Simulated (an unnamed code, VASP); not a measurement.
## Two plane-wave programs on K2RbYCl6

File INCAR:

```
SYSTEM = K2RbYCl6
PREC     = Accurate       ! precision mode
ENCUT    = 600            ! plane-wave cutoff, eV
EDIFF    = 1E-7           ! SCF threshold, eV
ISMEAR   = 0              ! smearing method
SIGMA    = 0.01           ! smearing width, eV
LREAL    = .FALSE.        ! projectors in reciprocal space
LASPH    = .TRUE.         ! aspherical terms in the spheres
NELM     = 80             ! most SCF steps
ALGO     = Normal         ! electronic algorithm
ISIF     = 3              ! what is computed and relaxed
LWAVE    = .FALSE.        ! write WAVECAR
LCHARG   = .FALSE.        ! write CHGCAR
IBRION   = 2              ! ionic algorithm
NSW      = 80             ! ionic steps
EDIFFG   = -0.01          ! ionic threshold
```

Contents of KPOINTS:

```
Automatic mesh
0
G
  4 4 4
  0 0 0
```

POSCAR

```
K2RbYCl6
1.0
    0.0000000000      5.7377940000      5.7377940000
    5.7377940000      0.0000000000      5.7377940000
    5.7377940000      5.7377940000      0.0000000000
K Rb Y Cl
2 1 1 6
Direct
    0.7500000000      0.7500000000      0.7500000000
    0.2500000000      0.2500000000      0.2500000000
    0.5000000000      0.5000000000      0.5000000000
    0.0000000000      0.0000000000      0.0000000000
    0.7703080000      0.2296920000      0.2296920000
    0.2296920000      0.2296920000      0.7703080000
    0.2296920000      0.7703080000      0.7703080000
    0.2296920000      0.7703080000      0.2296920000
    0.7703080000      0.2296920000      0.7703080000
    0.7703080000      0.7703080000      0.2296920000
```

Input for the unnamed code:

```yaml
crystal:
  lattice:
    - [0.0, 5.737794, 5.737794]
    - [5.737794, 0.0, 5.737794]
    - [5.737794, 5.737794, 0.0]
  atoms:
    - { symbol: K, position: [0.75, 0.75, 0.75] }
    - { symbol: K, position: [0.25, 0.25, 0.25] }
    - { symbol: Rb, position: [0.5, 0.5, 0.5] }
    - { symbol: "Y", position: [0.0, 0.0, 0.0] }
    - { symbol: Cl, position: [0.770308, 0.229692, 0.229692] }
    - { symbol: Cl, position: [0.229692, 0.229692, 0.770308] }
    - { symbol: Cl, position: [0.229692, 0.770308, 0.770308] }
    - { symbol: Cl, position: [0.229692, 0.770308, 0.229692] }
    - { symbol: Cl, position: [0.770308, 0.229692, 0.770308] }
    - { symbol: Cl, position: [0.770308, 0.770308, 0.229692] }
kpoints:
  mp_grid:
    grid: [4, 4, 4]
hamiltonian:
  xc: lda
  pseudopotentials:
    kind: paw
scf:
  occupations:
    method: fixed
relax:
  cell:
    stress_tol: 0.1
```

Alike in both runs: task relaxation of cell and atoms; functional LDA; k mesh 4 × 4 × 4; no spin polarisation.

|  | VASP | unnamed code |
| --- | --- | --- |
| version | VASP 6.6.1 | unnamed code |
| potentials or method | VASP PAW LDA potentials, release 64 (K_sv, Rb_sv, Y_sv, Cl), cutoff 600 eV | plane waves, PAW |
| occupations | gaussian, width 0.01 eV | fixed |
| valence electrons in the cell | 80 | 80 |

|  | VASP | unnamed code | unnamed code less VASP |
| --- | --- | --- | --- |
| relaxed volume (Å³/atom) | 33.54 | 33.43 | -0.111 |
| relaxed length of the cell vector where the two differ most in proportion (Å) | 7.799 | 7.790 | -0.0086 |

LDA's correlation is that of Perdew and Zunger in VASP and of Perdew and Wang (1992) in the unnamed code.
